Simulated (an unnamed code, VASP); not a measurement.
**One calculation of AlRu, two programs**

File POSCAR:

```
AlRu
1.0
    2.9826244058      0.0000000000      0.0000000000
    0.0000000000      2.9826244058      0.0000000000
    0.0000000000      0.0000000000      2.9826244058
Al Ru
1 1
Direct
    0.0000000000      0.0000000000      0.0000000000
    0.5000000000      0.5000000000      0.5041909400
```

Contents of INCAR.step1:

```
PREC     = Accurate       # precision mode
ENCUT    = 520            # plane-wave cutoff, eV
ISMEAR   = 0              # smearing method
SIGMA    = 0.15           # smearing width, eV
LREAL    = False          # projectors in reciprocal space
LASPH    = True           # aspherical terms in the spheres
NELM     = 60             # most SCF steps
NBANDS   = 16             # bands
GGA      = PE             # functional
ALGO     = Normal         # electronic algorithm
EDIFF    = 1E-4           # SCF threshold, eV
LWAVE    = True           # write WAVECAR
LCHARG   = False          # write CHGCAR
```

Contents of INCAR.step2:

```
PREC     = Accurate       # precision mode
ENCUT    = 520            # plane-wave cutoff, eV
EDIFF    = 1E-6           # SCF threshold, eV
ISMEAR   = 0              # smearing method
SIGMA    = 0.15           # smearing width, eV
LREAL    = False          # projectors in reciprocal space
LASPH    = True           # aspherical terms in the spheres
NELM     = 60             # most SCF steps
ALGO     = Normal         # electronic algorithm
ISIF     = 2              # what is computed and relaxed
LWAVE    = False          # write WAVECAR
LCHARG   = False          # write CHGCAR
METAGGA  = R2SCAN         # meta-GGA
LMIXTAU  = True         
NBANDS   = 16             # bands
ISTART   = 1
```

File KPOINTS:

```
Automatic mesh
0
Gamma
  20 20 20
```

Input for the unnamed code:

```yaml
crystal:
  lattice:
    - [2.9826244058, 0.0, 0.0]
    - [0.0, 2.9826244058, 0.0]
    - [0.0, 0.0, 2.9826244058]
  atoms:
    - { symbol: Al, position: [0.0, 0.0, 0.0] }
    - { symbol: Ru, position: [0.5, 0.5, 0.50419094] }
basis:
  ecutwfc: 500
kpoints:
  mp_grid: { grid: [20, 20, 20] }
hamiltonian:
  xc: r2scan
scf:
  occupations: { method: gaussian, width: 0.15 }
output:
  forces: true
  stress: true
  eigenvalues: true
```

Change from the starting cell: all Ru atoms moved +0.013 Å, as atom 2 along Cartesian [0 0 1].

Alike in both runs: task single point; functional r2SCAN; k mesh 20 × 20 × 20; occupations gaussian, width 0.15 eV; no spin polarisation.

```csv
,VASP,unnamed code
version,VASP 6.6.1,unnamed code
potentials or method,"VASP PAW PBE potentials, release 64 (Al, Ru_pv)","scalar-relativistic, plane waves, PAW"
plane-wave cutoff (eV),520,500
valence electrons in the cell,17,19
```

```tsv
	VASP	unnamed code	unnamed code less VASP
gap on the k mesh at the Fermi level (eV)	none	none	-
pressure (GPa)	0.1	0.0	-0.14
rms of the force components (eV/Å)	0.060	0.059	-0.0007
```

VASP's potentials were made for PBE, not for r2SCAN. Atom by atom the forces differ by 0.001 eV/Å (rms over components). A gap of «none» marks a metal or a gap that the smearing closes. The functional is the same, so the differences come from potentials, cutoffs and numerics. VASP's potentials hold 17 valence electrons a cell and the unnamed code's 19, so a difference there can come from the potentials and not from the codes.

Run times:

|  | unnamed code | VASP |
| --- | --- | --- |
| wall time | 52 s | not given |
| run on | 1 thread | 1 core |
| processor | Intel Xeon at 2.7 GHz | Intel Xeon 6975P-C (Granite Rapids) |
| launch command | `dft run input.yaml --threads 1 --pin off --max-ram 2560MiB --backend cpu --events-out ev --progress --plain --runs-dir out` | `mpirun -np 1 vasp_std > vasp.out` |

Each run was timed once on a host shared with other jobs, which can slow it. A time includes anything else that the run computed. The unnamed code was a development build. These times show the scale of the cost.
